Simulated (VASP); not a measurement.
Write the native input for VASP 6.6.1 that does the following.

```
Task                   : single point
Functional             : PBE
Potentials or basis    : VASP PAW PBE potentials, release 64 (Zn, Se)
Cutoff                 : 500 eV
k mesh                 : 8 × 8 × 8
Occupations            : gaussian, width 0.02 eV
Spin                   : no spin polarisation
Dipole correction      : no
Further INCAR settings : ALGO = Normal; EDIFF = 1e-06; NBANDS = 16
```

The structure of ZnSe lies in POSCAR:

```
ZnSe
1.0
    0.0000000000      2.8664304610      2.8664304610
    2.8664304610      0.0000000000      2.8664304610
    2.8664304610      2.8664304610      0.0000000000
Zn Se
1 1
Direct
    0.0000000000      0.0000000000      0.0000000000
    0.2500000000      0.2500000000      0.2500000000
```

One way to write it, as run:

INCAR

```
SYSTEM = ZnSe
PREC = Accurate
ENCUT = 500
EDIFF = 1E-6
ISMEAR = 0
SIGMA = 0.02
LREAL = .FALSE.
LASPH = .TRUE.
NELM = 120
ALGO = Normal
ISIF = 2
LWAVE = .FALSE.
LCHARG = .FALSE.
GGA = PE
NBANDS = 16
GGA_COMPAT = .FALSE.
```

KPOINTS

```
Automatic mesh
0
G
  8 8 8
  0 0 0
```

Potentials or basis: VASP PAW PBE potentials, release 64 (Zn, Se).

The run is started by

```sh
$ cat potpaw_PBE.64/Zn/POTCAR potpaw_PBE.64/Se/POTCAR > POTCAR
$ mpirun -np 1 vasp_std > vasp.out
```

It gave:

```
Pressure               : 0.2 GPa
Band gap on the k mesh : 1.15 eV
```

Wall time 25 s on 1 thread of Intel Xeon 8481C (shared host), peak memory 0.18 GiB.
